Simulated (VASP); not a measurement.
Set up this calculation in VASP 6.6.1, as the native input.

| Item | Value |
| --- | --- |
| Task | single point |
| Functional | LDA |
| Potentials or basis | VASP PAW LDA potentials, release 64 (Cs_sv, H) |
| Cutoff | 500 eV |
| k mesh | 3 × 3 × 2 |
| Occupations | gaussian, width 0.01 eV |
| Spin | no spin polarisation |
| Dipole correction | no |
| Further INCAR settings | ALGO = Normal; EDIFF = 1e-06; NBANDS = 18 |

The structure of CsH lies in POSCAR:

```
CsH
1.0
    5.3394202767     -0.0000000001      0.0000000000
   -2.6697101383      4.6240736011      0.0000000000
    0.0000000000      0.0000000000      6.3516047824
Cs H
2 2
Direct
    0.3333333333      0.6666666667     -0.0624994659
    0.6666666667      0.3333333333      0.4375005341
    0.3333333333      0.6666666667      0.4374994659
    0.6666666667      0.3333333333      0.9374994659
```

These files were run (other wordings do the same):

INCAR

```
PREC = Accurate
ENCUT = 500
EDIFF = 1E-6
ISMEAR = 0
SIGMA = 0.01
LREAL = False
LASPH = True
NELM = 120
ALGO = Normal
ISIF = 2
LWAVE = False
LCHARG = False
GGA = CA
NBANDS = 18
GGA_COMPAT = False
```

KPOINTS

```
regular mesh
0
Gamma
  3 3 2
```

Potentials or basis: VASP PAW LDA potentials, release 64 (Cs_sv, H).

Command:

```console
$ cat potpaw_LDA.64/Cs_sv/POTCAR potpaw_LDA.64/H/POTCAR > POTCAR
$ mpirun -np 1 vasp_std > vasp.out
```

It gave:

- Pressure: -0.9 GPa
- Band gap on the k mesh: 2.66 eV (least direct gap 2.89 eV)

Caveat: the k points lie up to 0.49 Å⁻¹ apart; the structure was generated, so it needn't be the stable form of CsH; spin-orbit coupling is left out, which moves the levels of the heavy elements.

It took 22 s on 1 thread of Intel Xeon 8259CL, on a shared host, peak memory 0.21 GiB.
